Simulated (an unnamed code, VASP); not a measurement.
Al5P2 in VASP and in the unnamed code

```
Al P
1.0
     0.00000    4.03499    4.03499
     4.03499    0.00000    4.03499
     4.03499    4.03499    0.00000
Al P
5 2
Direct
  0.50000 0.50000 0.50000
  0.92022 0.92022 0.92022
  0.92022 0.92022 0.23934
  0.92022 0.23934 0.92022
  0.23934 0.92022 0.92022
  0.25000 0.25000 0.25000
  0.75000 0.75000 0.75000
```

Alike in both runs: task relaxation of cell and atoms; functional PBE; k mesh 4 × 4 × 4; occupations gaussian, width 0.2 eV; no spin polarisation.

|  | VASP | unnamed code |
| --- | --- | --- |
| version | VASP 6.6.1 | unnamed code |
| potentials or method | VASP PAW PBE potentials, release 64 (Al, P), cutoff 500 eV | scalar-relativistic, plane waves, PAW |
| valence electrons in the cell | 25 | 25 |

|  | VASP | unnamed code | unnamed code less VASP |
| --- | --- | --- | --- |
| gap on the k mesh at the Fermi level, each at its own relaxed structure (eV) | none | none | - |
| relaxed volume (Å³/atom) | 24.49 | 24.17 | -0.326 |
| relaxed cell length with the largest relative difference (Å) | 6.235 | 6.208 | -0.0277 |

A gap of «none» marks a metal or a gap that the smearing closes.

Noted on VASP's run: the volume moved by over 15 %.

How long it took:

|  | VASP | unnamed code |
| --- | --- | --- |
| wall time | not given | 7.8 s |
| run on | 1 core | 1 thread |
| processor | Intel Xeon 8259CL | Intel Xeon 6975P-C (Granite Rapids) |
| launch command | `mpirun -np 1 vasp_std > vasp.out` | `dft run input.yaml --threads 1 --pin off --max-ram 2560MiB --backend cpu --events-out ev --progress --plain --runs-dir out` |

Each run was timed once on a shared host, so it is rough. The unnamed code's time covers its whole relaxation, of 6 steps. The unnamed code was a development build. These times show the scale of the cost.
